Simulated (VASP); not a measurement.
A run of VASP 6.6.1 is set up as follows.

Contents of INCAR:

```
PREC = Accurate
ENCUT = 600
EDIFF = 1E-6
ISMEAR = 0
SIGMA = 0.01
LREAL = F
LASPH = T
NELM = 120
ALGO = Normal
ISIF = 2
LWAVE = F
LCHARG = T
GGA = PE
LELF = T
LVHAR = T
NBANDS = 11
GGA_COMPAT = F
```

KPOINTS

```
Automatic mesh
0
Gamma
  10 10 10
```

POSCAR

```
C
1.0
    0.0000000000      1.7858130120      1.7858130120
    1.7858130120      0.0000000000      1.7858130120
    1.7858130120      1.7858130120      0.0000000000
C
2
Direct
    0.0000000000      0.0000000000      0.0000000000
    0.2500000000      0.2500000000      0.2500000000
```

Potentials or basis: VASP PAW PBE potentials, release 64 (C).

Run with:

```sh
$ cat potpaw_PBE.64/C/POTCAR > POTCAR
$ mpirun -np 1 vasp_std > vasp.out
```

(1) What does it give for the pressure?

(2) What does it give for the band gap on the k mesh?

## Answers

(1) 0.0 GPa.

(2) 4.16 eV (least direct gap 5.58 eV).

The PBE single point behind this (2 atoms in its input) took 7.3 s of wall time on one MPI rank of Intel Xeon 8481C. The host was shared, so the time is rough.
